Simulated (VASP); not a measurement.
# Sn3Se in VASP: a series of runs, part 2 of 2

VASP 6.6.1. Earlier steps stand in the parts before.

## 3. Relaxation of the atoms, PBE+D3(BJ)

INCAR

```
SYSTEM = Sn3Se
PREC = Accurate
ENCUT = 450
EDIFF = 1E-7
ISMEAR = 1
SIGMA = 0.1
LREAL = .False.
LASPH = .True.
NELM = 120
ALGO = Normal
ISIF = 2
LWAVE = .False.
LCHARG = .False.
GGA = PE
IVDW = 12
IBRION = 2
NSW = 80
EDIFFG = -0.01
GGA_COMPAT = .False.
NELMIN = 4
```

KPOINTS

```
Automatic mesh
0
Gamma
  4 4 4
  0 0 0
```

POSCAR

```
Sn3Se
1.0
    4.7418790000      0.0000000000      0.0000000000
    0.0000000000      4.7418790000      0.0000000000
    0.0000000000      0.0000000000      4.7418790000
Sn Se
3 1
Direct
    0.0000000000      0.5000000000      0.5000000000
    0.5000000000      0.0000000000      0.5000000000
    0.5000000000      0.5000000000      0.0000000000
    0.0000000000      0.0000000000      0.0000000000
```

Potentials or basis: VASP PAW PBE potentials, release 64 (Sn_d, Se).

The run is started by

```
$ cat potpaw_PBE.64/Sn_d/POTCAR potpaw_PBE.64/Se/POTCAR > POTCAR
$ mpirun -np 1 vasp_std > vasp.out
```

OUTCAR:

```text
SYSTEM = Sn3Se
   PREC = Accurate
   ENCUT = 450
   EDIFF = 1E-7
   ISMEAR = 1
   LREAL = .False.
   LASPH = .True.
   NELM = 120
   ISIF = 2
   GGA = PE
   IVDW = 12
   IBRION = 2
   NSW = 80
   EDIFFG = -0.01
   NELMIN = 4
 IVDW          = 12

 ion  position               nearest neighbor table
   1  0.000  0.500  0.500-   2 3.35   3 3.35   3 3.35   2 3.35   2 3.35   3 3.35   3 3.35   2 3.35

[... 504 lines left out ...]
  Direction    XX          YY          ZZ          XY          YZ          ZX
  --------------------------------------------------------------------------------------
  -------------------------------------------------------------------------------------
  Total      -1.31916    -1.31916    -1.31916     0.00000     0.00000    -0.00000
  in kB     -19.82239   -19.82239   -19.82239     0.00000     0.00000    -0.00000
  external pressure =      -19.82 kB  Pullay stress =        0.00 kB

 VOLUME and BASIS-vectors are now :
 -----------------------------------------------------------------------------
  energy-cutoff  :      450.00
  volume of cell :      106.62
      direct lattice vectors                 reciprocal lattice vectors
     4.741879000  0.000000000  0.000000000     0.210886866  0.000000000  0.000000000
     0.000000000  4.741879000  0.000000000     0.000000000  0.210886866  0.000000000
     0.000000000  0.000000000  4.741879000     0.000000000  0.000000000  0.210886866

 POSITION                                       TOTAL-FORCE (eV/Angst)
 -----------------------------------------------------------------------------------
      0.00000      2.37094      2.37094         0.000000      0.000000      0.000000
      2.37094      0.00000      2.37094         0.000000      0.000000      0.000000
      2.37094      2.37094      0.00000         0.000000      0.000000      0.000000
      0.00000      0.00000      0.00000         0.000000      0.000000      0.000000
 -----------------------------------------------------------------------------------
    total drift:                                0.000000      0.000000      0.000000

  FREE ENERGIE OF THE ION-ELECTRON SYSTEM (eV)
  ---------------------------------------------------
  free  energy   TOTEN  =       -16.3938283145 eV

  energy  without entropy=      -16.3894044663  energy(sigma->0) =      -16.39235370

 reached required accuracy - stopping structural energy minimisation
```

OSZICAR:

```text
N       E                     dE             d eps       ncg     rms          rms(c)
DAV:   1     0.419029476183E+03    0.41903E+03   -0.22713E+04   560   0.232E+03
DAV:   2     0.382879317847E+02   -0.38074E+03   -0.37501E+03   560   0.538E+02
DAV:   3    -0.126520229867E+02   -0.50940E+02   -0.49081E+02   680   0.183E+02
DAV:   4    -0.149794363938E+02   -0.23274E+01   -0.22783E+01   608   0.398E+01
DAV:   5    -0.150621461292E+02   -0.82710E-01   -0.82606E-01   728   0.752E+00    0.362E+00
DAV:   6    -0.149001531625E+02    0.16199E+00   -0.33482E-01   720   0.400E+00    0.217E+00
DAV:   7    -0.148901814265E+02    0.99717E-02   -0.81191E-02   640   0.175E+00    0.911E-01
DAV:   8    -0.148876397060E+02    0.25417E-02   -0.10652E-02   692   0.639E-01    0.117E-01
DAV:   9    -0.148875862532E+02    0.53453E-04   -0.13913E-03   616   0.291E-01    0.393E-02
DAV:  10    -0.148876057199E+02   -0.19467E-04   -0.17089E-04   672   0.110E-01    0.203E-02
DAV:  11    -0.148876119602E+02   -0.62403E-05   -0.21587E-05   672   0.415E-02    0.661E-03
DAV:  12    -0.148876107265E+02    0.12336E-05   -0.49461E-06   700   0.257E-02    0.149E-03
DAV:  13    -0.148876107821E+02   -0.55585E-07   -0.40164E-07   488   0.602E-03
   1 F= -.16393828E+02 E0= -.16392354E+02  d E =-.163938E+02
```

CONTCAR:

```text
Sn3Se
   1.00000000000000
     4.7418790000000000    0.0000000000000000    0.0000000000000000
     0.0000000000000000    4.7418790000000000    0.0000000000000000
     0.0000000000000000    0.0000000000000000    4.7418790000000000
  Sn              Se
     3     1
Direct
     0.0000000000000000    0.5000000000000000    0.5000000000000000
     0.5000000000000000    0.0000000000000000    0.5000000000000000
     0.5000000000000000    0.5000000000000000    0.0000000000000000
     0.0000000000000000    0.0000000000000000    0.0000000000000000

  0.00000000E+00  0.00000000E+00  0.00000000E+00
  0.00000000E+00  0.00000000E+00  0.00000000E+00
  0.00000000E+00  0.00000000E+00  0.00000000E+00
  0.00000000E+00  0.00000000E+00  0.00000000E+00
```

It took 22 s on 1 thread of Intel Xeon Platinum 8488C (Sapphire Rapids), shared host; peak memory 0.21 GiB.

Results:

```
Free energy                : -16.3938 eV
Pressure after relaxing    : -2.0 GPa
Band gap on the k mesh     : zero (bands 24 and 25 overlap by 2.41 eV)
Dispersion energy per atom : -0.377 eV
```

Final structure:
```cif
data_structure
_symmetry_space_group_name_H-M 'P 1'
_symmetry_Int_Tables_number 1
_cell_length_a 4.7419
_cell_length_b 4.7419
_cell_length_c 4.7419
_cell_angle_alpha 90.000
_cell_angle_beta 90.000
_cell_angle_gamma 90.000
_cell_volume 106.62
loop_
_atom_site_label
_atom_site_type_symbol
_atom_site_fract_x
_atom_site_fract_y
_atom_site_fract_z
_atom_site_occupancy
Sn1 Sn 0.00000 0.50000 0.50000 1
Sn2 Sn 0.50000 0.00000 0.50000 1
Sn3 Sn 0.50000 0.50000 0.00000 1
Se1 Se 0.00000 0.00000 0.00000 1
```

Levels at points of the mesh, in eV from the Fermi level:
```csv
k point,band 20,band 21,band 22,band 23,band 24,band 25,band 26,band 27,band 28
"(0.00, 0.00, 0.00)",-4.28,-4.28,-4.28,-0.02,-0.02,-0.02,2.30,2.30,2.30
"(0.50, 0.00, 0.00)",-3.20,-3.20,-1.84,-1.77,-1.77,-0.12,1.88,2.18,2.21
"(0.50, 0.50, 0.00)",-2.52,-2.34,-1.99,-1.99,-0.64,0.10,0.10,0.10,3.17
"(0.50, 0.50, 0.50)",-5.21,-5.21,-5.21,-4.71,2.01,2.01,2.01,5.87,5.88
```

Caveat: the relaxation stopped at its first step, so nothing moved; spin-orbit coupling is left out, which moves the levels of the heavy elements.
